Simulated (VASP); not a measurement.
# SnB2I6 (Fm-3m) in VASP: single point with r2SCAN

Aim: the single point of SnB2I6 with r2SCAN.

Program: VASP 6.6.1. These are calculated values, not measurements. Logs are shortened: lines on timing, memory, paths and dates and some standing lists are left out, and cuts for length are marked.

## (1) The cell of the first run

Symmetry: Fm-3m, No. 225, cubic system. Conventional cell: a = 10.761 Å, b = 10.761 Å, c = 10.761 Å, α = 90.00°, β = 90.00°, γ = 90.00°. Within 3.5 Å of Sn (site symmetry m-3m) lie 6 I at 2.64 Å. Within 5.0 Å of B (site symmetry -43m) lie 12 I at 3.80 Å and 4 Sn at 4.66 Å. Within 3.5 Å of I (site symmetry 4mm) lie 1 Sn at 2.64 Å.

## (2) Single point, r2SCAN

POSCAR reads:

```
SnB2I6
1.0
    0.0000000000      5.3803990000      5.3803990000
    5.3803990000      0.0000000000      5.3803990000
    5.3803990000      5.3803990000      0.0000000000
Sn B I
1 2 6
Direct
    0.0000000000      0.0000000000      0.0000000000
    0.2500000000      0.2500000000      0.2500000000
    0.7500000000      0.7500000000      0.7500000000
    0.7550000000      0.2450000000      0.2450000000
    0.2450000000      0.7550000000      0.2450000000
    0.2450000000      0.7550000000      0.7550000000
    0.7550000000      0.2450000000      0.7550000000
    0.2450000000      0.2450000000      0.7550000000
    0.7550000000      0.7550000000      0.2450000000
```

INCAR.step1 reads:

```
SYSTEM = SnB2I6
  PREC = Accurate
  ENCUT = 550
  ISMEAR = -1
  SIGMA = 0.0126
  LREAL = .FALSE.
  LASPH = .TRUE.
  NELM = 120
  NBANDS = 41
  GGA = PE
  ALGO = Normal
  EDIFF = 1E-5
  LWAVE = .TRUE.
  LCHARG = .FALSE.
  GGA_COMPAT = .FALSE.
```

INCAR.step2 reads:

```
SYSTEM = SnB2I6
  PREC = Accurate
  ENCUT = 550
  EDIFF = 1E-6
  ISMEAR = -1
  SIGMA = 0.0126
  LREAL = .FALSE.
  LASPH = .TRUE.
  NELM = 120
  ALGO = Normal
  ISIF = 2
  LWAVE = .FALSE.
  LCHARG = .FALSE.
  METAGGA = R2SCAN
  LMIXTAU = .TRUE.
  NBANDS = 41
  ISTART = 1
  GGA_COMPAT = .FALSE.
```

KPOINTS reads:

```
regular mesh
0
G
  4 4 4
  0 0 0
```

Potentials or basis: VASP PAW PBE potentials, release 64 (Sn_d, B, I).

On the command line:

```bash
> cat potpaw_PBE.64/Sn_d/POTCAR potpaw_PBE.64/B/POTCAR potpaw_PBE.64/I/POTCAR > POTCAR
> cp INCAR.step1 INCAR
> mpirun -np 1 vasp_std > vasp.out
> cp INCAR.step2 INCAR
> mpirun -np 1 vasp_std > vasp.out
```

OUTCAR:

```text
SYSTEM = SnB2I6
   PREC = Accurate
   ENCUT = 550
   EDIFF = 1E-6
   ISMEAR = -1
   LREAL = .FALSE.
   LASPH = .TRUE.
   NELM = 120
   ISIF = 2
   METAGGA = R2SCAN
   ISTART = 1

 ion  position               nearest neighbor table
   1  0.000  0.000  0.000-   4 2.64   5 2.64   6 2.64   7 2.64   8 2.64   9 2.64
   2  0.250  0.250  0.250-
   3  0.750  0.750  0.750-
   4  0.755  0.245  0.245-   1 2.64
   5  0.245  0.755  0.245-   1 2.64
   6  0.245  0.755  0.755-   1 2.64
   7  0.755  0.245  0.755-   1 2.64
   8  0.245  0.245  0.755-   1 2.64
   9  0.755  0.755  0.245-   1 2.64

  LATTYP: Found a face centered cubic cell.
 ALAT       =    10.7607980000

  Lattice vectors:

 A1 = (   0.0000000000,   5.3803990000,   5.3803990000)
 A2 = (   5.3803990000,   0.0000000000,   5.3803990000)
 A3 = (   5.3803990000,   5.3803990000,   0.0000000000)

Analysis of symmetry for initial positions (statically):
=====================================================================
 Subroutine PRICEL returns:
 Original cell was already a primitive cell.

 Routine SETGRP: Setting up the symmetry group for a
 face centered cubic supercell.

 Subroutine GETGRP returns: Found 48 space group operations
 (whereof 48 operations were pure point group operations)
 out of a pool of 48 trial point group operations.

The static configuration has the point symmetry O_h .

Analysis of symmetry for dynamics (positions and initial velocities):
=====================================================================
 Subroutine PRICEL returns:
 Original cell was already a primitive cell.

 Routine SETGRP: Setting up the symmetry group for a
 face centered cubic supercell.

 Subroutine GETGRP returns: Found 48 space group operations
 (whereof 48 operations were pure point group operations)
 out of a pool of 48 trial point group operations.

The dynamic configuration has the point symmetry O_h .

 Subroutine INISYM returns: Found 48 space group operations
 (whereof 48 operations are pure point group operations),
 and found     1 'primitive' translations

----------------------------------------------------------------------------------------

                                     Primitive cell

  volume of cell :     311.5110

  direct lattice vectors                    reciprocal lattice vectors
     0.000000000  5.380399000  5.380399000    -0.092929911  0.092929911  0.092929911
     5.380399000  0.000000000  5.380399000     0.092929911 -0.092929911  0.092929911
     5.380399000  5.380399000  0.000000000     0.092929911  0.092929911 -0.092929911

  length of vectors
     7.609033237  7.609033237  7.609033237     0.160959327  0.160959327  0.160959327

  position of ions in fractional coordinates (direct lattice)
     0.000000000  0.000000000  0.000000000
     0.250000000  0.250000000  0.250000000
     0.750000000  0.750000000  0.750000000
     0.755000000  0.245000000  0.245000000
     0.245000000  0.755000000  0.245000000
     0.245000000  0.755000000  0.755000000
     0.755000000  0.245000000  0.755000000
     0.245000000  0.245000000  0.755000000
     0.755000000  0.755000000  0.245000000

  ion indices of the primitive-cell ions
   primitive index   ion index
                 1           1
                 2           2
                 3           3
                 4           4
                 5           5
                 6           6
                 7           7
                 8           8
                 9           9

----------------------------------------------------------------------------------------

 KPOINTS: regular mesh

Automatic generation of k-mesh.
 Grid dimensions read from file:
 generate k-points for:    4    4    4

 Generating k-lattice:

  Cartesian coordinates                     Fractional coordinates (reciprocal lattice)
    -0.023232478  0.023232478  0.023232478     0.250000000  0.000000000  0.000000000
     0.023232478 -0.023232478  0.023232478     0.000000000  0.250000000  0.000000000
     0.023232478  0.023232478 -0.023232478     0.000000000  0.000000000  0.250000000

  Length of vectors
     0.040239832  0.040239832  0.040239832

  Shift w.r.t. Gamma in fractional coordinates (k-lattice)
     0.000000000  0.000000000  0.000000000

 Subroutine IBZKPT returns following result:
 ===========================================

 Found      8 irreducible k-points:

 Following reciprocal coordinates:
            Coordinates               Weight
  0.000000  0.000000  0.000000      1.000000
  0.250000  0.000000  0.000000      8.000000
  0.500000  0.000000  0.000000      4.000000
  0.250000  0.250000  0.000000      6.000000
  0.500000  0.250000  0.000000     24.000000
 -0.250000  0.250000  0.000000     12.000000
  0.500000  0.500000  0.000000      3.000000
 -0.250000  0.500000  0.250000      6.000000
   k-points           NKPTS =      8   k-points in BZ     NKDIM =      8   number of bands    NBANDS=     41
   number of dos      NEDOS =    301   number of ions     NIONS =      9
   total plane-waves  NPLWV = 216000
   dimension x,y,z NGX =    60 NGY =   60 NGZ =   60
   dimension x,y,z NGXF=   120 NGYF=  120 NGZF=  120
   ions per type =               1   2   6
   NGX,Y,Z   is equivalent  to a cutoff of  13.11, 13.11, 13.11 a.u.
   NGXF,Y,Z  is equivalent  to a cutoff of  26.22, 26.22, 26.22 a.u.
 SYSTEM =  SnB2I6
   PREC   = accura    normal or accurate (medium, high low for compatibility)
   ISTART =      1    job   : 0-new  1-cont  2-samecut
   ICHARG =      0    charge: 1-file 2-atom 10-const
   ISPIN  =      1    spin polarized calculation?
   LNONCOLLINEAR =      F non collinear calculations
   LSORBIT =      F    spin-orbit coupling
   LASPH  =      T    aspherical Exc in radial PAW
   ENCUT  =  550.0 eV  40.42 Ry    6.36 a.u.  14.55 14.55 14.55*2*pi/ulx,y,z
   NELM   =    120;   NELMIN=  2; NELMDL=  0     # of ELM steps
   EDIFF  = 0.1E-05   stopping-criterion for ELM
   LREAL  =      F    real-space projection
   EDIFFG = 0.1E-04   stopping-criterion for IOM
   NSW    =      0    number of steps for IOM
   IBRION =     -1    ionic relax: 0-MD 1-quasi-New 2-CG
   NFREE  =      0    steps in history (QN), initial steepest desc. (CG)
   ISIF   =      2    stress and relaxation
   ISYM   =      2    0-nonsym 1-usesym 2-fastsym
   POTIM  = 0.5000    time-step for ionic-motion
   TEBEG  =    0.0;   TEEND  =   0.0 temperature during run
   PSTRESS=    0.0 pullay stress
   NELECT =      62.0000    total number of electrons
   NUPDOWN=      -1.0000    fix difference up-down
   EMIN   =  10.00;   EMAX   =-10.00  energy-range for DOS
   EFERMI =   0.00;   METHOD = LEGACY
   ISMEAR =    -1;   SIGMA  =   0.01  broadening in eV -4-tet -1-fermi 0-gaus
   EFERMI_NEDOS =   21; number of points for ismear=-14 and -15
   IALGO  =     38    algorithm
   IMIX   =      4    mixing-type and parameters
     AMIX     =   0.40;   BMIX     =  1.00
     AMIX_MAG =   1.60;   BMIX_MAG =  1.00
  volume/ion in A,a.u.               =      34.61       233.58
  Fermi-wavevector in a.u.,A,eV,Ry     =   0.955831  1.806258 12.430447  0.913612
  Thomas-Fermi vector in A             =   2.084704
   LORBIT       =      0    0 simple, 1 ext, 2 COOP (PROOUT), +10 PAW based schemes
   METAGGA = R2SCAN    functional components
   LHFCALC =     F    Hartree Fock is set to
   AEXX    =    0.0000 exact exchange contribution
   IVDW    =     0    specifies the selected vdW correction
   LEPSILON=     F    determine dielectric tensor
   LRPA    =     F    only Hartree local field effects (RPA)
 non-spin polarized calculation
  energy-cutoff  :      550.00
  volume of cell :      311.51
 maximum number of plane-waves:      9185
 NGX is ok and might be reduce to    60

 number of electron      62.0000003 magnetization

 Free energy of the ion-electron system (eV)
  ---------------------------------------------------
  ext. energy  EPLUGINS =         0.00000000
  ---------------------------------------------------
  free energy    TOTEN  =      -176.87487697 eV

  energy without entropy =     -176.87487697  energy(sigma->0) =     -176.87487697

 E-fermi :   3.3196     XC(G=0):  -8.7482

 val. band max:        3.0963521317   @ k =   0.0000   0.0000   0.0000
 cond. band min:       3.5401618769   @ k =   0.5000   0.5000   0.0000
 fundamental gap:      0.4438097453
 Fermi energy:         3.3195803044

 k-point     1 :       0.0000    0.0000    0.0000
  band No.  band energies     occupation
      1     -19.5336      2.00000
      2     -19.5336      2.00000
      3     -19.3448      2.00000
      4     -19.3448      2.00000
      5     -19.3448      2.00000
      6     -11.1446      2.00000
[... 33 lines left out ...]
     40       8.0214      0.00000
     41       8.0214      0.00000

 k-point     2 :       0.2500    0.0000    0.0000
  band No.  band energies     occupation
      1     -19.5336      2.00000
      2     -19.5336      2.00000
      3     -19.3448      2.00000
      4     -19.3448      2.00000
      5     -19.3448      2.00000
      6     -11.0674      2.00000
[... 33 lines left out ...]
     40       8.7873      0.00000
     41       8.7873      0.00000

 k-point     3 :       0.5000    0.0000    0.0000
  band No.  band energies     occupation
      1     -19.5337      2.00000
      2     -19.5337      2.00000
      3     -19.3448      2.00000
      4     -19.3448      2.00000
      5     -19.3448      2.00000
      6     -10.9717      2.00000
[... 33 lines left out ...]
     40       9.5830      0.00000
     41       9.5832      0.00000

 k-point     4 :       0.2500    0.2500    0.0000
  band No.  band energies     occupation
      1     -19.5337      2.00000
      2     -19.5336      2.00000
      3     -19.3448      2.00000
      4     -19.3448      2.00000
      5     -19.3448      2.00000
      6     -11.0432      2.00000
[... 33 lines left out ...]
     40       8.3695      0.00000
     41       8.6291      0.00000

 k-point     5 :       0.5000    0.2500    0.0000
  band No.  band energies     occupation
      1     -19.5337      2.00000
      2     -19.5336      2.00000
      3     -19.3448      2.00000
      4     -19.3448      2.00000
      5     -19.3448      2.00000
      6     -10.9488      2.00000
[... 33 lines left out ...]
     40       9.1249      0.00000
     41       9.2650      0.00000

 k-point     6 :      -0.2500    0.2500    0.0000
  band No.  band energies     occupation
      1     -19.5337      2.00000
      2     -19.5337      2.00000
      3     -19.3448      2.00000
      4     -19.3448      2.00000
      5     -19.3448      2.00000
      6     -10.9790      2.00000
[... 33 lines left out ...]
     40       8.7017      0.00000
     41       9.6049      0.00000

 k-point     7 :       0.5000    0.5000    0.0000
  band No.  band energies     occupation
      1     -19.5338      2.00000
      2     -19.5336      2.00000
      3     -19.3448      2.00000
      4     -19.3448      2.00000
      5     -19.3448      2.00000
      6     -10.9230      2.00000
[... 33 lines left out ...]
     40       8.5899      0.00000
     41       9.0014      0.00000

 k-point     8 :      -0.2500    0.5000    0.2500
  band No.  band energies     occupation
      1     -19.5337      2.00000
      2     -19.5336      2.00000
      3     -19.3448      2.00000
      4     -19.3448      2.00000
      5     -19.3448      2.00000
      6     -10.9171      2.00000
[... 33 lines left out ...]
     40       8.8914      0.00000
     41       8.8914      0.00000

------------------------ aborting loop because EDIFF is reached ----------------------------------------

  FORCE on cell =-STRESS in cart. coord.  units (eV):
  Direction    XX          YY          ZZ          XY          YZ          ZX
  --------------------------------------------------------------------------------------
  -------------------------------------------------------------------------------------
  Total       12.7359763     12.7359763     12.7359763      0.0000000      0.0000000     -0.0000000
  in kB       65.5042351     65.5042351     65.5042351      0.0000000      0.0000000     -0.0000000
  external PRESSURE =      65.5042351 kB  Pullay stress =       0.0000000 kB

 VOLUME and BASIS-vectors are now :
 -----------------------------------------------------------------------------
  energy-cutoff  :      550.00
  volume of cell :      311.51
      direct lattice vectors                 reciprocal lattice vectors
     0.000000000  5.380399000  5.380399000    -0.092929911  0.092929911  0.092929911
     5.380399000  0.000000000  5.380399000     0.092929911 -0.092929911  0.092929911
     5.380399000  5.380399000  0.000000000     0.092929911  0.092929911 -0.092929911

 POSITION                                       TOTAL-FORCE (eV/Angst)
 -----------------------------------------------------------------------------------
      0.00000      0.00000      0.00000         0.000000     -0.000000     -0.000000
      2.69020      2.69020      2.69020         0.000000      0.000000     -0.000000
      8.07060      8.07060      8.07060        -0.000000     -0.000000     -0.000000
      2.63640      5.38040      5.38040         2.303663     -0.000000     -0.000000
      5.38040      2.63640      5.38040         0.000000      2.303663     -0.000000
      8.12440      5.38040      5.38040        -2.303663     -0.000000     -0.000000
      5.38040      8.12440      5.38040         0.000000     -2.303663     -0.000000
      5.38040      5.38040      2.63640         0.000000     -0.000000      2.303663
      5.38040      5.38040      8.12440         0.000000     -0.000000     -2.303663
 -----------------------------------------------------------------------------------
    total drift:                                0.000000      0.000000     -0.000000

  FREE ENERGIE OF THE ION-ELECTRON SYSTEM (eV)
  ---------------------------------------------------
  free  energy   TOTEN  =      -176.8748769690 eV

  energy  without entropy=     -176.8748769673  energy(sigma->0) =     -176.87487697
```

Wall time 9.1 min (1 thread of Intel Xeon 8481C, shared host); peak memory 0.59 GiB.

Results:

```
Free energy            : -176.8749 eV
Pressure               : 6.6 GPa
Largest force          : 2.304 eV/Å
Band gap on the k mesh : 0.44 eV (least direct gap 0.47 eV)
```

Forces in eV/Å, atoms in the order of the input:
```
Sn   0.000  0.000  0.000
B    0.000  0.000  0.000
B    0.000  0.000  0.000
I    2.304  0.000  0.000
I    0.000  2.304  0.000
I   -2.304  0.000  0.000
I    0.000 -2.304  0.000
I    0.000  0.000  2.304
I    0.000  0.000 -2.304
```

Caveat: the cell stands under pressure; the PAW data sets were made with another functional, which shifts forces and pressure a little; spin-orbit coupling is left out, which moves the levels of the heavy elements.
